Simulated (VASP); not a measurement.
# Lu (Fm-3m) in VASP: a series of runs

Lu is run at these levels: PBE; tasks: electric field gradients.

Everything below comes from runs of VASP 6.6.1. Logs are shortened: lines on timing, memory, paths and dates and some standing lists are left out, and cuts for length are marked.

### 1 The cell of the first run

It takes space group Fm-3m (No. 225, cubic). Conventional cell: a = 4.808 Å, b = 4.808 Å, c = 4.808 Å, α = 90.00°, β = 90.00°, γ = 90.00°. Within 4.5 Å of Lu (site symmetry m-3m) lie 12 Lu at 3.40 Å.

This isn't the form of Lu at room conditions, which is hcp.

### 2 Electric field gradients, PBE (27.79 Å³/atom)

File INCAR:

```
PREC     = Accurate       # precision mode
ENCUT    = 520            # plane-wave cutoff, eV
EDIFF    = 1E-8           # SCF threshold, eV
ISMEAR   = -1             # smearing method
SIGMA    = 0.05           # smearing width, eV
LREAL    = F              # projectors in reciprocal space
LASPH    = T              # aspherical terms in the spheres
NELM     = 100            # most SCF steps
ALGO     = Normal         # electronic algorithm
ISIF     = 2              # what is computed and relaxed
LWAVE    = F              # write WAVECAR
LCHARG   = F              # write CHGCAR
GGA      = PE             # functional
LEFG     = T            
NBANDS   = 18             # bands
```

File KPOINTS:

```
regular mesh
0
Gamma
  15 15 15
```

File POSCAR:

```
Lu
1.0
    0.0000000000      2.4039612612      2.4039612612
    2.4039612612      0.0000000000      2.4039612612
    2.4039612612      2.4039612612      0.0000000000
Lu
1
Direct
    0.0000000000      0.0000000000      0.0000000000
```

Potentials or basis: VASP PAW PBE potentials, release 64 (Lu).

Launch:

```sh
cat potpaw_PBE.64/Lu/POTCAR > POTCAR
mpirun -np 1 vasp_std > vasp.out
```

OUTCAR:

```text
PREC = Accurate
   ENCUT = 520
   EDIFF = 1E-8
   ISMEAR = -1
   LREAL = F
   LASPH = T
   NELM = 100
   ISIF = 2
   GGA = PE

 ion  position               nearest neighbor table
   1  0.000  0.000  0.000-

  LATTYP: Found a face centered cubic cell.
 ALAT       =     4.8079225224

  Lattice vectors:

 A1 = (   0.0000000000,   2.4039612612,   2.4039612612)
 A2 = (   2.4039612612,   0.0000000000,   2.4039612612)
 A3 = (   2.4039612612,   2.4039612612,   0.0000000000)

Analysis of symmetry for initial positions (statically):
=====================================================================
 Subroutine PRICEL returns:
 Original cell was already a primitive cell.

 Routine SETGRP: Setting up the symmetry group for a
 face centered cubic supercell.

 Subroutine GETGRP returns: Found 48 space group operations
 (whereof 48 operations were pure point group operations)
 out of a pool of 48 trial point group operations.

The static configuration has the point symmetry O_h .

Analysis of symmetry for dynamics (positions and initial velocities):
=====================================================================
 Subroutine PRICEL returns:
 Original cell was already a primitive cell.

 Routine SETGRP: Setting up the symmetry group for a
 face centered cubic supercell.

 Subroutine GETGRP returns: Found 48 space group operations
 (whereof 48 operations were pure point group operations)
 out of a pool of 48 trial point group operations.

The dynamic configuration has the point symmetry O_h .

 Subroutine INISYM returns: Found 48 space group operations
 (whereof 48 operations are pure point group operations),
 and found     1 'primitive' translations

----------------------------------------------------------------------------------------

                                     Primitive cell

  volume of cell :      27.7851

  direct lattice vectors                    reciprocal lattice vectors
     0.000000000  2.403961261  2.403961261    -0.207990040  0.207990040  0.207990040
     2.403961261  0.000000000  2.403961261     0.207990040 -0.207990040  0.207990040
     2.403961261  2.403961261  0.000000000     0.207990040  0.207990040 -0.207990040

  length of vectors
     3.399714619  3.399714619  3.399714619     0.360249318  0.360249318  0.360249318

  position of ions in fractional coordinates (direct lattice)
     0.000000000  0.000000000  0.000000000

  ion indices of the primitive-cell ions
   primitive index   ion index
                 1           1

----------------------------------------------------------------------------------------

 KPOINTS: regular mesh

Automatic generation of k-mesh.
 Grid dimensions read from file:
 generate k-points for:   15   15   15

 Generating k-lattice:

  Cartesian coordinates                     Fractional coordinates (reciprocal lattice)
    -0.013866003  0.013866003  0.013866003     0.066666667  0.000000000  0.000000000
     0.013866003 -0.013866003  0.013866003     0.000000000  0.066666667  0.000000000
     0.013866003  0.013866003 -0.013866003     0.000000000  0.000000000  0.066666667

  Length of vectors
     0.024016621  0.024016621  0.024016621

  Shift w.r.t. Gamma in fractional coordinates (k-lattice)
     0.000000000  0.000000000  0.000000000

 Subroutine IBZKPT returns following result:
 ===========================================

 Found    120 irreducible k-points:

 Following reciprocal coordinates:
            Coordinates               Weight
  0.000000  0.000000  0.000000      1.000000
  0.066667  0.000000  0.000000      8.000000
  0.133333  0.000000  0.000000      8.000000
  0.200000  0.000000  0.000000      8.000000
  0.266667  0.000000  0.000000      8.000000
  0.333333  0.000000  0.000000      8.000000
[... 16 lines left out ...]
  0.133333  0.133333  0.000000      6.000000
  0.200000  0.133333  0.000000     24.000000
 [... further k-points ...]
   k-points           NKPTS =    120   k-points in BZ     NKDIM =    120   number of bands    NBANDS=     18
   number of dos      NEDOS =    301   number of ions     NIONS =      1
   total plane-waves  NPLWV =  21952
   dimension x,y,z NGX =    28 NGY =   28 NGZ =   28
   dimension x,y,z NGXF=    56 NGYF=   56 NGZF=   56
   ions per type =               1
   NGX,Y,Z   is equivalent  to a cutoff of  13.69, 13.69, 13.69 a.u.
   NGXF,Y,Z  is equivalent  to a cutoff of  27.38, 27.38, 27.38 a.u.
 SYSTEM =  unknown system
   PREC   = accura    normal or accurate (medium, high low for compatibility)
   ISTART =      0    job   : 0-new  1-cont  2-samecut
   ICHARG =      2    charge: 1-file 2-atom 10-const
   ISPIN  =      1    spin polarized calculation?
   LNONCOLLINEAR =      F non collinear calculations
   LSORBIT =      F    spin-orbit coupling
   LASPH  =      T    aspherical Exc in radial PAW
   ENCUT  =  520.0 eV  38.22 Ry    6.18 a.u.   6.32  6.32  6.32*2*pi/ulx,y,z
   NELM   =    100;   NELMIN=  2; NELMDL= -5     # of ELM steps
   EDIFF  = 0.1E-07   stopping-criterion for ELM
   LREAL  =      F    real-space projection
   EDIFFG = 0.1E-06   stopping-criterion for IOM
   NSW    =      0    number of steps for IOM
   IBRION =     -1    ionic relax: 0-MD 1-quasi-New 2-CG
   NFREE  =      0    steps in history (QN), initial steepest desc. (CG)
   ISIF   =      2    stress and relaxation
   ISYM   =      2    0-nonsym 1-usesym 2-fastsym
   POTIM  = 0.5000    time-step for ionic-motion
   TEBEG  =    0.0;   TEEND  =   0.0 temperature during run
   PSTRESS=    0.0 pullay stress
   NELECT =      25.0000    total number of electrons
   NUPDOWN=      -1.0000    fix difference up-down
   EMIN   =  10.00;   EMAX   =-10.00  energy-range for DOS
   EFERMI =   0.00;   METHOD = LEGACY
   ISMEAR =    -1;   SIGMA  =   0.05  broadening in eV -4-tet -1-fermi 0-gaus
   EFERMI_NEDOS =   21; number of points for ismear=-14 and -15
   IALGO  =     38    algorithm
   IMIX   =      4    mixing-type and parameters
     AMIX     =   0.40;   BMIX     =  1.00
     AMIX_MAG =   1.60;   BMIX_MAG =  1.00
  volume/ion in A,a.u.               =      27.79       187.50
  Fermi-wavevector in a.u.,A,eV,Ry     =   1.580462  2.986640 33.985447  2.497860
  Thomas-Fermi vector in A             =   2.680686
   LORBIT       =      0    0 simple, 1 ext, 2 COOP (PROOUT), +10 PAW based schemes
   GGA     = PE    functional components
   LHFCALC =     F    Hartree Fock is set to
   AEXX    =    0.0000 exact exchange contribution
   IVDW    =     0    specifies the selected vdW correction
   LEPSILON=     F    determine dielectric tensor
   LRPA    =     F    only Hartree local field effects (RPA)
 non-spin polarized calculation
  energy-cutoff  :      520.00
  volume of cell :       27.79
 maximum number of plane-waves:       763
 NGX is ok and might be reduce to    28
   NGX = 13   NGY = 13   NGZ = 13

 number of electron      25.0000004 magnetization

 Free energy of the ion-electron system (eV)
  ---------------------------------------------------
  ext. energy  EPLUGINS =         0.00000000
  ---------------------------------------------------
  free energy    TOTEN  =        -4.47659791 eV

  energy without entropy =       -4.46486230  energy(sigma->0) =       -4.47073010

 E-fermi :   2.4618     XC(G=0): -10.8887

 val. band max:        2.4291197567   @ k =  -0.4667   0.2667   0.1333
 cond. band min:       2.4626486287   @ k =  -0.4000   0.4000   0.2000
 fundamental gap:      0.0335288721
 Fermi energy:         2.4617791097

 k-point     1 :       0.0000    0.0000    0.0000
  band No.  band energies     occupation
      1     -53.6542      2.00000
      2     -24.0481      2.00000
      3     -24.0481      2.00000
      4     -24.0481      2.00000
      5      -3.7323      2.00000
      6      -2.4933      2.00000
[... 10 lines left out ...]
     17       7.2750      0.00000
     18      12.9337      0.00000

 k-point     2 :       0.0667    0.0000    0.0000
  band No.  band energies     occupation
      1     -53.6526      2.00000
      2     -24.0746      2.00000
      3     -24.0515      2.00000
      4     -24.0515      2.00000
      5      -3.6022      2.00000
      6      -2.4905      2.00000
[... 10 lines left out ...]
     17       7.1974      0.00000
     18      13.2400      0.00000

 k-point     3 :       0.1333    0.0000    0.0000
  band No.  band energies     occupation
      1     -53.6482      2.00000
      2     -24.1488      2.00000
      3     -24.0611      2.00000
      4     -24.0611      2.00000
      5      -3.2247      2.00000
      6      -2.4830      2.00000
[... 10 lines left out ...]
     17       7.0443      0.00000
     18      13.9153      0.00000

 k-point     4 :       0.2000    0.0000    0.0000
  band No.  band energies     occupation
      1     -53.6415      2.00000
      2     -24.2562      2.00000
      3     -24.0752      2.00000
      4     -24.0752      2.00000
      5      -2.6397      2.00000
      6      -2.4733      2.00000
[... 10 lines left out ...]
     17       7.0299      0.00000
     18      13.3928      0.00000

 k-point     5 :       0.2667    0.0000    0.0000
  band No.  band energies     occupation
      1     -53.6339      2.00000
      2     -24.3768      2.00000
      3     -24.0913      2.00000
      4     -24.0913      2.00000
      5      -2.4692      2.00000
      6      -2.4333      2.00000
[... 10 lines left out ...]
     17       7.3510      0.00000
     18      12.5519      0.00000

 k-point     6 :       0.3333    0.0000    0.0000
  band No.  band energies     occupation
      1     -53.6267      2.00000
      2     -24.4895      2.00000
      3     -24.1066      2.00000
      4     -24.1066      2.00000
      5      -2.4714      2.00000
      6      -2.4233      2.00000
[... 307 lines left out ...]
 k-point    21 :      -0.1333    0.0667    0.0000
  band No.  band energies     occupation
      1     -53.6449      2.00000
      2     -24.1919      2.00000
      3     -24.0857      2.00000
      4     -24.0607      2.00000
      5      -2.9413      2.00000
      6      -2.4773      2.00000
[... 10 lines left out ...]
     17       7.3083      0.00000
     18      14.1769      0.00000

 k-point    22 :      -0.0667    0.0667    0.0000
  band No.  band energies     occupation
      1     -53.6501      2.00000
      2     -24.1115      2.00000
      3     -24.0667      2.00000
      4     -24.0527      2.00000
      5      -3.3895      2.00000
      6      -2.4861      2.00000
[... 10 lines left out ...]
     17       7.2615      0.00000
     18      13.7122      0.00000

 k-point    23 :       0.1333    0.1333    0.0000
  band No.  band energies     occupation
      1     -53.6461      2.00000
      2     -24.1463      2.00000
      3     -24.0832      2.00000
      4     -24.0832      2.00000
      5      -3.0557      2.00000
      6      -2.4786      2.00000
[... 10 lines left out ...]
     17       7.5387      0.00000
     18      14.4551      0.00000

 k-point    24 :       0.2000    0.1333    0.0000
  band No.  band energies     occupation
      1     -53.6412      2.00000
      2     -24.2163      2.00000
      3     -24.1010      2.00000
      4     -24.0963      2.00000
      5      -2.6225      2.00000
      6      -2.4695      2.00000
[... 10 lines left out ...]
     17       7.6604      0.00000
     18      14.9059      0.00000

 [... further k-points ...]

------------------------ aborting loop because EDIFF is reached ----------------------------------------

  FORCE on cell =-STRESS in cart. coord.  units (eV):
  Direction    XX          YY          ZZ          XY          YZ          ZX
  --------------------------------------------------------------------------------------
  -------------------------------------------------------------------------------------
  Total        0.3527469      0.3527469      0.3527469     -0.0000000      0.0000000      0.0000000
  in kB       20.3404880     20.3404880     20.3404880     -0.0000000      0.0000000      0.0000000
  external PRESSURE =      20.3404880 kB  Pullay stress =       0.0000000 kB

 VOLUME and BASIS-vectors are now :
 -----------------------------------------------------------------------------
  energy-cutoff  :      520.00
  volume of cell :       27.79
      direct lattice vectors                 reciprocal lattice vectors
     0.000000000  2.403961261  2.403961261    -0.207990040  0.207990040  0.207990040
     2.403961261  0.000000000  2.403961261     0.207990040 -0.207990040  0.207990040
     2.403961261  2.403961261  0.000000000     0.207990040  0.207990040 -0.207990040

 POSITION                                       TOTAL-FORCE (eV/Angst)
 -----------------------------------------------------------------------------------
      0.00000      0.00000      0.00000         0.000000      0.000000      0.000000
 -----------------------------------------------------------------------------------
    total drift:                               -0.000000     -0.000000     -0.000000

  FREE ENERGIE OF THE ION-ELECTRON SYSTEM (eV)
  ---------------------------------------------------
  free  energy   TOTEN  =        -4.4765979055 eV

  energy  without entropy=       -4.4648622989  energy(sigma->0) =       -4.47073010

 Electric field gradients (V/A^2)
---------------------------------------------------------------------
 ion       V_xx      V_yy      V_zz      V_xy      V_xz      V_yz
---------------------------------------------------------------------
   1      -0.000    -0.000    -0.000    -0.000    -0.000    -0.000
---------------------------------------------------------------------

 Electric field gradients after diagonalization (V/A^2)
 (convention: |V_zz| > |V_xx| > |V_yy|)
----------------------------------------------------------------------
 ion       V_xx      V_yy      V_zz     asymmetry (V_yy - V_xx)/ V_zz
----------------------------------------------------------------------
   1       0.000     0.000    -0.001       0.000
----------------------------------------------------------------------

           NMR quadrupolar parameters

 Cq : quadrupolar parameter    Cq=e*Q*V_zz/h
 eta: asymmetry parameters     (V_yy - V_xx)/ V_zz
 Q  : nuclear electric quadrupole moment in mb (millibarn)
----------------------------------------------------------------------
 ion       Cq(MHz)       eta       Q (mb)
----------------------------------------------------------------------
   1      -0.000       0.000       1.000
----------------------------------------------------------------------
```

It took 44 s on 1 thread of AMD EPYC 9R45 (Zen 5), shared host; peak memory 0.18 GiB.

Results:

```yaml
Free_energy: -4.4766 eV
Pressure: 2.0 GPa
Band_gap_on_the_k_mesh: zero (an odd number of electrons rules out a gap without spin polarisation)
Largest_electric_field_gradient_by_atom: under 0.05 V/Å² on every atom
```

Levels at points of the mesh, in eV from the Fermi level:
| k point | band 8 | band 9 | band 10 | band 11 | band 12 | band 13 | band 14 | band 15 | band 16 | band 17 |
| --- | --- | --- | --- | --- | --- | --- | --- | --- | --- | --- |
| (0.00, 0.00, 0.00) | -4.90 | -4.90 | -4.81 | -4.81 | -4.81 | 2.30 | 2.30 | 2.30 | 4.81 | 4.81 |

Caveat: spin-orbit coupling is left out, which moves the levels of the heavy elements.

### 3 Electric field gradients, PBE (28.36 Å³/atom)

This run uses another cell than the first one, of 28.36 Å³/atom.

File INCAR:

```
ALGO = Normal ; EDIFF = 1E-8
ENCUT = 520 ; GGA = PE
ISIF = 2 ; ISMEAR = -1
LASPH = T ; LCHARG = F
LEFG = T ; LREAL = F
LWAVE = F ; NBANDS = 18
NELM = 100 ; PREC = Accurate
SIGMA = 0.05
```

File KPOINTS:

```
k-points
0
Gamma
  15 15 15
```

File POSCAR:

```
Lu
1.0
    0.0000000000      2.4205408283      2.4205408283
    2.4205408283      0.0000000000      2.4205408283
    2.4205408283      2.4205408283      0.0000000000
Lu
1
Direct
    0.0000000000      0.0000000000      0.0000000000
```

Potentials or basis: VASP PAW PBE potentials, release 64 (Lu).

Launch:

```sh
cat potpaw_PBE.64/Lu/POTCAR > POTCAR
mpirun -np 1 vasp_std > vasp.out
```

OUTCAR:

```text
EDIFF = 1E-8
   ENCUT = 520
   GGA = PE
   ISIF = 2
   ISMEAR = -1
   LASPH = T
   LREAL = F
   NELM = 100
   PREC = Accurate

 ion  position               nearest neighbor table
   1  0.000  0.000  0.000-

  LATTYP: Found a face centered cubic cell.
 ALAT       =     4.8410816566

  Lattice vectors:

 A1 = (   0.0000000000,   2.4205408283,   2.4205408283)
 A2 = (   2.4205408283,   0.0000000000,   2.4205408283)
 A3 = (   2.4205408283,   2.4205408283,   0.0000000000)

Analysis of symmetry for initial positions (statically):
=====================================================================
 Subroutine PRICEL returns:
 Original cell was already a primitive cell.

 Routine SETGRP: Setting up the symmetry group for a
 face centered cubic supercell.

 Subroutine GETGRP returns: Found 48 space group operations
[... 684 lines left out ...]
  external PRESSURE =      10.4807549 kB  Pullay stress =       0.0000000 kB

 VOLUME and BASIS-vectors are now :
 -----------------------------------------------------------------------------
  energy-cutoff  :      520.00
  volume of cell :       28.36
      direct lattice vectors                 reciprocal lattice vectors
     0.000000000  2.420540828  2.420540828    -0.206565406  0.206565406  0.206565406
     2.420540828  0.000000000  2.420540828     0.206565406 -0.206565406  0.206565406
     2.420540828  2.420540828  0.000000000     0.206565406  0.206565406 -0.206565406

 POSITION                                       TOTAL-FORCE (eV/Angst)
 -----------------------------------------------------------------------------------
      0.00000      0.00000      0.00000         0.000000     -0.000000      0.000000
 -----------------------------------------------------------------------------------
    total drift:                               -0.000000     -0.000000     -0.000000

  FREE ENERGIE OF THE ION-ELECTRON SYSTEM (eV)
  ---------------------------------------------------
  free  energy   TOTEN  =        -4.4823764007 eV

  energy  without entropy=       -4.4701215536  energy(sigma->0) =       -4.47624898

 Electric field gradients (V/A^2)
---------------------------------------------------------------------
 ion       V_xx      V_yy      V_zz      V_xy      V_xz      V_yz
---------------------------------------------------------------------
   1       0.000     0.000    -0.000     0.000     0.000     0.000
---------------------------------------------------------------------

 Electric field gradients after diagonalization (V/A^2)
 (convention: |V_zz| > |V_xx| > |V_yy|)
----------------------------------------------------------------------
 ion       V_xx      V_yy      V_zz     asymmetry (V_yy - V_xx)/ V_zz
----------------------------------------------------------------------
   1      -0.000    -0.000     0.001       0.000
----------------------------------------------------------------------

           NMR quadrupolar parameters

 Cq : quadrupolar parameter    Cq=e*Q*V_zz/h
 eta: asymmetry parameters     (V_yy - V_xx)/ V_zz
 Q  : nuclear electric quadrupole moment in mb (millibarn)
----------------------------------------------------------------------
 ion       Cq(MHz)       eta       Q (mb)
----------------------------------------------------------------------
   1       0.000       0.000       1.000
----------------------------------------------------------------------
```

Wall time 47 s (1 thread of AMD EPYC 9R45 (Zen 5), shared host); peak memory 0.18 GiB.

What came out:

* Free energy: -4.4824 eV
* Pressure: 1.0 GPa
* Band gap on the k mesh: zero (an odd number of electrons rules out a gap without spin polarisation)
* Largest electric field gradient by atom: under 0.05 V/Å² on every atom

Caveat: spin-orbit coupling is left out, which moves the levels of the heavy elements.

(Continued in part 2 of 2.)

The gap in the log of VASP goes by the Fermi energy; the results here count the filled bands.